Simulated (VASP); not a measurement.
# TePt in VASP: single point with PBE+D3(BJ)

Aim: the single point of TePt with PBE+D3(BJ).

All numbers are computed with VASP 6.6.1; they aren't measurements. Logs are shortened: lines on timing, memory, paths and dates and some standing lists are left out, and cuts for length are marked.

## (1) The cell of the first run

The cell holds a slab with vacuum, 8 atoms: a = 3.943 Å, b = 3.943 Å, c = 25.572 Å, α = 90.00°, β = 90.00°, γ = 120.00°.

## (2) Single point, PBE+D3(BJ) (layers slid over each other)

INCAR

```
SYSTEM = TePt
  PREC = Accurate
  ENCUT = 400
  EDIFF = 1E-6
  ISMEAR = 0
  SIGMA = 0.1
  LREAL = .False.
  LASPH = .True.
  NELM = 120
  ALGO = Normal
  ISIF = 2
  LWAVE = .False.
  LCHARG = .True.
  LDIPOL = .True.
  IDIPOL = 3
  DIPOL = 0.5 0.5 0.413
  GGA = PE
  IVDW = 12
  LELF = .True.
  LVHAR = .True.
  LVACPOTAV = .True.
  NBANDS = 42
  GGA_COMPAT = .False.
  NELMDL = -8
```

KPOINTS

```
Automatic mesh
0
Gamma
  9 9 1
  0 0 0
```

POSCAR

```
TePt
1.0
    3.9425953964      0.0000000000      0.0000000000
   -1.9712976982      3.4143877701      0.0000000000
    0.0000000000      0.0000000000     25.5723228452
Te Pt
4 4
Direct
    0.0000000000      0.0000000000      0.1759714996
    0.0000000000      0.0000000000      0.3338046948
    0.5000000000      0.3333333333      0.4913969489
    0.5000000000      0.3333333333      0.6492301441
    0.6666666667      0.3333333333      0.2255944505
    0.3333333333      0.6666666667      0.2841817439
    1.1666666667      0.6666666667      0.5410198998
    0.8333333333      1.0000000000      0.5996071932
```

Potentials or basis: VASP PAW PBE potentials, release 64 (Te, Pt).

Launch:

```bash
$ cat potpaw_PBE.64/Te/POTCAR potpaw_PBE.64/Pt/POTCAR > POTCAR
$ mpirun -np 1 vasp_std > vasp.out
```

OUTCAR:

```text
SYSTEM = TePt
   PREC = Accurate
   ENCUT = 400
   EDIFF = 1E-6
   ISMEAR = 0
   LREAL = .False.
   LASPH = .True.
   NELM = 120
   ISIF = 2
   GGA = PE
   IVDW = 12
   NELMDL = -8
 IVDW          = 12

 ion  position               nearest neighbor table
   1  0.000  0.000  0.176-   5 2.61   5 2.61   5 2.61   6 3.58   6 3.58   6 3.58
   2  0.000  0.000  0.334-   6 2.61   6 2.61   6 2.61   5 3.58   5 3.58   5 3.58
   3  0.500  0.333  0.491-   7 2.61   7 2.61   7 2.61   8 3.58   8 3.58   8 3.58
   4  0.500  0.333  0.649-   8 2.61   8 2.61   8 2.61   7 3.58   7 3.58   7 3.58
   5  0.667  0.333  0.226-   1 2.61   1 2.61   1 2.61   6 2.73   6 2.73   6 2.73   2 3.58   2 3.58
                             2 3.58
   6  0.333  0.667  0.284-   2 2.61   2 2.61   2 2.61   5 2.73   5 2.73   5 2.73   1 3.58   1 3.58
                             1 3.58
   7  0.167  0.667  0.541-   3 2.61   3 2.61   3 2.61   8 2.73   8 2.73   8 2.73   4 3.58   4 3.58
                             4 3.58
   8  0.833  0.000  0.600-   4 2.61   4 2.61   4 2.61   7 2.73   7 2.73   7 2.73   3 3.58   3 3.58
                             3 3.58

  LATTYP: Found a hexagonal cell.
 ALAT       =     3.9425953964
 C/A-ratio  =     6.4861646388

  Lattice vectors:

 A1 = (   3.9425953964,   0.0000000000,   0.0000000000)
 A2 = (  -1.9712976982,   3.4143877701,   0.0000000000)
 A3 = (   0.0000000000,   0.0000000000,  25.5723228452)

Analysis of symmetry for initial positions (statically):
=====================================================================
 Subroutine PRICEL returns:
 Original cell was already a primitive cell.

 Routine SETGRP: Setting up the symmetry group for a
 hexagonal supercell.

 Subroutine GETGRP returns: Found  2 space group operations
 (whereof  1 operations were pure point group operations)
 out of a pool of 24 trial point group operations.

The static configuration has the point symmetry C_1 .
 The point group associated with its full space group is S_2 .

Analysis of symmetry for dynamics (positions and initial velocities):
=====================================================================
 Subroutine PRICEL returns:
 Original cell was already a primitive cell.

 Routine SETGRP: Setting up the symmetry group for a
 hexagonal supercell.

 Subroutine GETGRP returns: Found  2 space group operations
[... 124 lines left out ...]
   POTIM  = 0.5000    time-step for ionic-motion
   TEBEG  =    0.0;   TEEND  =   0.0 temperature during run
   PSTRESS=    0.0 pullay stress
   NELECT =      64.0000    total number of electrons
   NUPDOWN=      -1.0000    fix difference up-down
   EMIN   =  10.00;   EMAX   =-10.00  energy-range for DOS
   EFERMI =   0.00;   METHOD = LEGACY
   ISMEAR =     0;   SIGMA  =   0.10  broadening in eV -4-tet -1-fermi 0-gaus
   EFERMI_NEDOS =   21; number of points for ismear=-14 and -15
   IALGO  =     38    algorithm
   IMIX   =      4    mixing-type and parameters
     AMIX     =   0.40;   BMIX     =  1.00
     AMIX_MAG =   1.60;   BMIX_MAG =  1.00
  volume/ion in A,a.u.               =      43.03       290.38
  Fermi-wavevector in a.u.,A,eV,Ry     =   0.934358  1.765680 11.878212  0.873024
  Thomas-Fermi vector in A             =   2.061154
   LORBIT       =      0    0 simple, 1 ext, 2 COOP (PROOUT), +10 PAW based schemes
   GGA     = PE    functional components
   LHFCALC =     F    Hartree Fock is set to
   AEXX    =    0.0000 exact exchange contribution
   IVDW    =    12    specifies the selected vdW correction
   LEPSILON=     F    determine dielectric tensor
   LRPA    =     F    only Hartree local field effects (RPA)
 non-spin polarized calculation
 Gauss-broadening in eV      SIGMA  =   0.10
  energy-cutoff  :      400.00
  volume of cell :      344.24
 maximum number of plane-waves:      6301
 NGX is ok and might be reduce to    28
   NGX = 13   NGY = 13   NGZ = 83

 dipolmoment           0.000000      0.000000      0.000047 electrons x Angstroem

 number of electron      64.0000009 magnetization

 dipolmoment           0.000000      0.000000     -0.000009 electrons x Angstroem

 Free energy of the ion-electron system (eV)
  ---------------------------------------------------
  ext. energy  EPLUGINS =         0.00000000
  ---------------------------------------------------
  free energy    TOTEN  =       -39.34910861 eV

  energy without entropy =      -39.32760171  energy(sigma->0) =      -39.33835516

 E-fermi :   2.2108     XC(G=0):  -6.4511

 val. band max:        2.1544424279   @ k =  -0.4444   0.3333   0.0000
 cond. band min:       2.2114255642   @ k =   0.0000   0.3333   0.0000
 fundamental gap:      0.0569831363
 Fermi energy:         2.2108254235

 k-point     1 :       0.0000    0.0000    0.0000
  band No.  band energies     occupation
      1     -10.4754      2.00000
      2     -10.4376      2.00000
      3      -9.8333      2.00000
      4      -9.7800      2.00000
      5      -3.5991      2.00000
      6      -3.3741      2.00000
[... 1069 lines left out ...]
     41       7.4722      0.00000
     42       7.8694      0.00000

 [... further k-points ...]

------------------------ aborting loop because EDIFF is reached ----------------------------------------

 Edisp (eV)   -3.62104

 E8    (eV) :    -1.7096

  FORCE on cell =-STRESS in cart. coord.  units (eV):
  Direction    XX          YY          ZZ          XY          YZ          ZX
  --------------------------------------------------------------------------------------
  -------------------------------------------------------------------------------------
  Total      -0.48357    -0.47366    -1.92426    -0.01007     0.00914     0.07532
  in kB      -2.25061    -2.20453    -8.95592    -0.04686     0.04254     0.35054
  external pressure =       -4.47 kB  Pullay stress =        0.00 kB

 VOLUME and BASIS-vectors are now :
 -----------------------------------------------------------------------------
  energy-cutoff  :      400.00
  volume of cell :      344.24
      direct lattice vectors                 reciprocal lattice vectors
     3.942595396  0.000000000  0.000000000     0.253640026  0.146439137  0.000000000
    -1.971297698  3.414387770  0.000000000     0.000000000  0.292878275  0.000000000
     0.000000000  0.000000000 25.572322845     0.000000000  0.000000000  0.039104778

 POSITION                                       TOTAL-FORCE (eV/Angst)
 -----------------------------------------------------------------------------------
      0.00000      0.00000      4.50000        -0.001531     -0.001948      0.052061
      0.00000      0.00000      8.53616        -0.007969      0.002925      0.205021
      1.31420      1.13813     12.56616         0.007969     -0.002925     -0.205021
      1.31420      1.13813     16.60232         0.001531      0.001948     -0.052061
      1.97130      1.13813      5.76897        -0.002629      0.002741      0.028477
     -0.00000      2.27626      7.26719         0.000075     -0.003562      0.012096
     -0.65710      2.27626     13.83514        -0.000075      0.003562     -0.012096
      3.28550      0.00000     15.33335         0.002629     -0.002741     -0.028477
 -----------------------------------------------------------------------------------
    total drift:                               -0.000000     -0.000000     -0.000339

  FREE ENERGIE OF THE ION-ELECTRON SYSTEM (eV)
  ---------------------------------------------------
  free  energy   TOTEN  =       -42.9701510729 eV

  energy  without entropy=      -42.9486441682  energy(sigma->0) =      -42.95939762

 vacuum level on the upper side and lower side of the slab         6.789         6.789
```

OSZICAR:

```text
N       E                     dE             d eps       ncg     rms          rms(c)
DAV:   1     0.362935109491E+03    0.36294E+03   -0.21987E+04  3452   0.102E+03
DAV:   2    -0.120171954751E+02   -0.37495E+03   -0.35236E+03  4406   0.210E+02
DAV:   3    -0.398349026510E+02   -0.27818E+02   -0.26872E+02  4150   0.589E+01
[... 18 lines left out ...]
DAV:  22    -0.393490574553E+02   -0.12041E-04   -0.64109E-07  2782   0.325E-03    0.274E-03
DAV:  23    -0.393490896374E+02   -0.32182E-04   -0.18992E-06  2528   0.513E-03    0.324E-03
DAV:  24    -0.393491002785E+02   -0.10641E-04   -0.43672E-07  2628   0.229E-03    0.150E-03
DAV:  25    -0.393491080582E+02   -0.77797E-05   -0.50174E-07  2460   0.247E-03    0.624E-04
DAV:  26    -0.393491086148E+02   -0.55659E-06   -0.51705E-08  2478   0.888E-04
   1 F= -.42970151E+02 E0= -.42959398E+02  d E =-.215069E-01
```

stdout:

```text
POSCAR found type information on POSCAR TePt
 POSCAR found :  2 types and       8 ions
 scaLAPACK will be used
 LDA part: xc-table for (Slater+PW92), standard interpolation
 POSCAR, INCAR and KPOINTS ok, starting setup
 FFT: planning ... GRIDC
 FFT: planning ... GRID_SOFT
 FFT: planning ... GRID
 WAVECAR not read
 entering main loop
 -----------------------------------------------------------------------------
|                                                                             |
|           W    W    AA    RRRRR   N    N  II  N    N   GGGG   !!!           |
|           W    W   A  A   R    R  NN   N  II  NN   N  G    G  !!!           |
|           W    W  A    A  R    R  N N  N  II  N N  N  G       !!!           |
|           W WW W  AAAAAA  RRRRR   N  N N  II  N  N N  G  GGG   !            |
|           WW  WW  A    A  R   R   N   NN  II  N   NN  G    G                |
|           W    W  A    A  R    R  N    N  II  N    N   GGGG   !!!           |
|                                                                             |
|     Did not find any points to average over, which means that no vacuum     |
|     field-free region was found. Please increase the size of  your cell     |
|     in the dimension of the dipole correction to obtain accurate            |
|     workfunction values.                                                    |
|                                                                             |
 -----------------------------------------------------------------------------
```

Run time: 14 min. Hardware: 1 thread of Oxide Virtual Turin-like, shared host; peak memory 0.54 GiB.

What came out:

```
Free energy                : -42.9702 eV
Largest force              : 0.205 eV/Å
Band gap on the k mesh     : zero (bands 32 and 33 overlap by 2.08 eV)
Dispersion energy per atom : -0.453 eV
```

Forces on the atoms (eV/Å):
```
Te  -0.002 -0.002  0.052
Te  -0.008  0.003  0.205
Te   0.008 -0.003 -0.205
Te   0.002  0.002 -0.052
Pt  -0.003  0.003  0.028
Pt   0.000 -0.004  0.012
Pt   0.000  0.004 -0.012
Pt   0.003 -0.003 -0.028
```

Caveat: the cell differs from its parent crystal (layers slid over each other); spin-orbit coupling is left out, which moves the levels of the heavy elements.

The gap in the log of VASP goes by the Fermi energy; the results here count the filled bands.